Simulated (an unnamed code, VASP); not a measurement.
**Si4C3 in VASP and in the unnamed code**

Contents of INCAR:

```
PREC = Accurate
ENCUT = 600
EDIFF = 1E-6
ISMEAR = 0
SIGMA = 0.2
LREAL = False
LASPH = True
NELM = 100
ALGO = Normal
ISIF = 3
LWAVE = False
LCHARG = False
GGA = PE
IBRION = 2
NSW = 36
EDIFFG = -0.08
```

Contents of KPOINTS:

```
Automatic mesh
0
Gamma
  4 4 4
```

POSCAR

```
Si4C3
1.0
    4.7741485800      0.0000000000      0.0000000000
    0.0000000000      4.7741485800      0.0000000000
    0.0000000000      0.0000000000      4.7741485800
Si C
4 3
Direct
    0.2842946100      0.7157053900      0.2842946100
    0.7157053900      0.2842946100      0.2842946100
    0.2842946100      0.2842946100      0.7157053900
    0.7157053900      0.7157053900      0.7157053900
    0.0000000000      0.0000000000      0.5000000000
    0.5000000000      0.0000000000      0.0000000000
    0.0000000000      0.5000000000      0.0000000000
```

Input for the unnamed code:

```yaml
crystal:
  lattice:
    - [4.77414858, 0.0, 0.0]
    - [0.0, 4.77414858, 0.0]
    - [0.0, 0.0, 4.77414858]
  atoms:
    - { symbol: Si, position: [0.28429461, 0.71570539, 0.28429461] }
    - { symbol: Si, position: [0.71570539, 0.28429461, 0.28429461] }
    - { symbol: Si, position: [0.28429461, 0.28429461, 0.71570539] }
    - { symbol: Si, position: [0.71570539, 0.71570539, 0.71570539] }
    - { symbol: C, position: [0.0, 0.0, 0.5] }
    - { symbol: C, position: [0.5, 0.0, 0.0] }
    - { symbol: C, position: [0.0, 0.5, 0.0] }
basis:
  ecutwfc: 420
kpoints:
  mp_grid: { grid: [4, 4, 4] }
hamiltonian:
  xc: pbe
scf:
  occupations: { method: gaussian, width: 0.2 }
  lower_state_search: "off"
output:
  forces: true
  stress: true
  eigenvalues: true
relax:
  adjacent_minimum: "off"
  f_tol: 0.08
  max_steps: 16
  cell: { stress_tol: 0.8 }
```

Change from the starting cell: species swapped into the Sn3As4 type (P-43m, No. 215).

Alike in both runs: task relaxation of cell and atoms; functional PBE; k mesh 4 × 4 × 4; occupations gaussian, width 0.2 eV; no spin polarisation.

```csv
,VASP,unnamed code
version,VASP 6.6.1,unnamed code
potentials or method,"VASP PAW PBE potentials, release 64 (Si, C)","scalar-relativistic, plane waves, PAW"
plane-wave cutoff (eV),600,420
valence electrons in the cell,28,28
```

The unnamed code gave:

```
gap on the k mesh at the Fermi level, each at its own relaxed structure (eV)  : none
relaxed volume (Å³/atom)                                                      : 11.86
relaxed length of the cell vector where the two differ most in proportion (Å) : 4.363
```

**Question.** What did VASP give for the same quantities?

**Answer.** gap on the k mesh at the Fermi level, each at its own relaxed structure (eV): none; relaxed volume (Å³/atom): 11.83; relaxed length of the cell vector where the two differ most in proportion (Å): 4.359.

A gap of «none» marks a metal or a gap that the smearing closes.

Noted on VASP's run: the volume moved by over 15 %.

Time and hardware:

- unnamed code: 19 s of wall time on 1 thread of an Intel Xeon Platinum 8259CL (Skylake/Cascade Lake), started by `dft run input.yaml --threads 1 --pin off --max-ram 2560MiB --backend cpu --events-out ev --progress --plain --runs-dir out`.

Each run was timed once on a shared host, so it is rough. The unnamed code's time covers its whole relaxation, of 6 steps. The unnamed code was a development build. These times show the scale of the cost.
